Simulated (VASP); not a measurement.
Write the native input for VASP 6.6.1 that does the following.

```yaml
Task: relaxation of cell and atoms
Functional: PBE
Potentials_or_basis: VASP PAW PBE potentials, release 64 (Al, B, N)
Cutoff: 600 eV
k_mesh: 12 × 12 × 1
Occupations: gaussian, width 0.02 eV
Spin: no spin polarisation
Dipole_correction: no
Further_INCAR_settings: ALGO = Normal; EDIFF = 1e-06; IBRION = 2; EDIFFG = -0.01; NSW = 100; ISIF = 3
```

The structure of Al2BN3 lies in POSCAR:

```
Al2BN3
1.0
    2.9693111336      0.0000000000      0.0000000000
   -1.4846555668      2.5714988735      0.0000000000
    0.0000000000      0.0000000000     27.6404136001
Al B N
4 2 6
Direct
    0.6666666667      0.3333333333      0.0813913189
    0.6666666667      0.3333333333      0.4186086811
    0.3333333333      0.6666666667      0.9186086811
    0.3333333333      0.6666666667      0.5813913189
    0.6666666667      0.3333333333      0.7500000000
    0.3333333333      0.6666666667      0.2500000000
    0.0000000000      0.0000000000      0.0814846298
    0.0000000000      0.0000000000      0.4185153702
    0.0000000000      0.0000000000      0.7500000000
    0.0000000000      0.0000000000      0.9185153702
    0.0000000000      0.0000000000      0.2500000000
    0.0000000000      0.0000000000      0.5814846298
```

These files were run (other wordings do the same):

INCAR

```
SYSTEM = Al2BN3
ALGO     = Normal         ! electronic algorithm
EDIFF    = 1E-6           ! SCF threshold, eV
EDIFFG   = -0.01          ! ionic threshold
ENCUT    = 600            ! plane-wave cutoff, eV
GGA      = PE             ! functional
IBRION   = 2              ! ionic algorithm
ISIF     = 3              ! what is computed and relaxed
ISMEAR   = 0              ! smearing method
LASPH    = .True.         ! aspherical terms in the spheres
LCHARG   = .False.        ! write CHGCAR
LREAL    = .False.        ! projectors in reciprocal space
LWAVE    = .False.        ! write WAVECAR
NELM     = 100            ! most SCF steps
NSW      = 100            ! ionic steps
PREC     = Accurate       ! precision mode
SIGMA    = 0.02           ! smearing width, eV
```

KPOINTS

```
k-points
0
Gamma
  12 12 1
  0 0 0
```

Potentials or basis: VASP PAW PBE potentials, release 64 (Al, B, N).

The run is started by

```bash
$ cat potpaw_PBE.64/Al/POTCAR potpaw_PBE.64/B/POTCAR potpaw_PBE.64/N/POTCAR > POTCAR
$ mpirun -np 1 vasp_std > vasp.out
```

It gave:

| Item | Value |
| --- | --- |
| Pressure after relaxing | 0.0 GPa |
| Band gap on the k mesh | 2.27 eV (least direct gap 2.39 eV) |

Wall time 2.8 min on 1 thread of Intel Xeon 8481C, with other jobs on the host, peak memory 0.43 GiB.
